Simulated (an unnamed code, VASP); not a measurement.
# One calculation of TaAs, two programs

```
Ta As
1.0
    -1.70298    1.70298    5.75406
     1.70298   -1.70298    5.75406
     1.70298    1.70298   -5.75406
Ta As
2 2
Direct
  0.50032 0.00032 0.50000
  0.75032 0.75032 0.00000
  0.08228 0.58228 0.50000
  0.33228 0.33228 0.00000
```

Alike in both runs: functional LDA; k mesh 18 × 18 × 18; occupations fermi-dirac, width 0.15 eV; no spin polarisation.

The unnamed code relaxed the structure, and its values are those at the end. VASP's run is a single point on that final structure, the one shown.

|  | VASP | unnamed code |
| --- | --- | --- |
| version | VASP 6.6.1 | unnamed code |
| potentials or method | VASP PAW LDA potentials, release 64 (Ta_sv_GW, As_d) | scalar-relativistic, plane waves, PAW |
| plane-wave cutoff (eV) | 510 | 420 |
| valence electrons in the cell | 56 | 56 |

```csv
,VASP,unnamed code,unnamed code less VASP
gap on the k mesh at the Fermi level (eV),none,none,-
pressure (GPa),0.3,0.0,-0.34
```

LDA's correlation is that of Perdew and Zunger in VASP and of Perdew and Wang (1992) in the unnamed code. A gap of «none» marks a metal or a gap that the smearing closes.

Neither program's run includes spin-orbit coupling.

Run times:

|  | unnamed code | VASP |
| --- | --- | --- |
| wall time | 160 s | not given |
| run on | 4 threads | 1 core |
| processor | Arm Neoverse V1 | AMD EPYC 9R45 (Zen 5) |
| launch command | `dft run input.yaml --threads 4 --pin off --max-ram 10240MiB --backend cpu --events-out ev --progress --plain --runs-dir out` | `mpirun -np 1 vasp_std > vasp.out` |

Each time is that of a single run on a host shared with other jobs, which can slow it. The unnamed code's time covers its whole relaxation, of 4 steps. The unnamed code was a development build. These times show the scale of the cost.
